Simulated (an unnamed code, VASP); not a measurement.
## Ag in VASP and in the unnamed code

```
Ag
1.0
    -1.93306    1.58874    1.41867
     1.58874   -1.93306    1.41867
     3.67950    3.67950   -2.04927
Ag
2
Direct
  0.95813 0.04187 0.00000
  0.79187 0.20813 0.50000
```

Alike in both runs: task single point; functional PBE; k mesh 16 × 16 × 8; occupations fermi-dirac, width 0.1 eV; no spin polarisation.

```csv
,VASP,unnamed code
version,VASP 6.6.1,unnamed code
potentials or method,"VASP PAW PBE potentials, release 64 (Ag)","plane waves (420 eV) with PAW, scalar-relativistic"
plane-wave cutoff (eV),520,420
valence electrons in the cell,22,38
```

The unnamed code gave:

| Quantity | Value |
| --- | --- |
| pressure (GPa) | 4.4 |
| traceless stress, the component that is largest in VASP (GPa) | -0.70 |

Problem. Which values does VASP return?

Solution. Pressure (GPa): 4.3; traceless stress, the component that is largest in VASP (GPa): -0.69.

VASP's potentials hold 22 valence electrons a cell and the unnamed code's 38, so a difference there can come from the potentials and not from the codes.

Time and hardware:

|  | VASP | unnamed code |
| --- | --- | --- |
| wall time | not given | 27 s |
| run on | 1 core | 1 thread |
| processor | Intel Xeon Platinum 8559C (Emerald Rapids) | Intel Xeon Platinum 8259CL (Skylake/Cascade Lake) |
| launch command | `mpirun -np 1 vasp_std > vasp.out` | `dft run input.yaml --threads 1 --pin off --max-ram 3584MiB --backend cpu --events-out ev --progress --plain --runs-dir out` |

Each time is that of a single run on a host shared with other jobs, which can slow it. A run may also have computed things that aren't shown. The unnamed code was a development build.
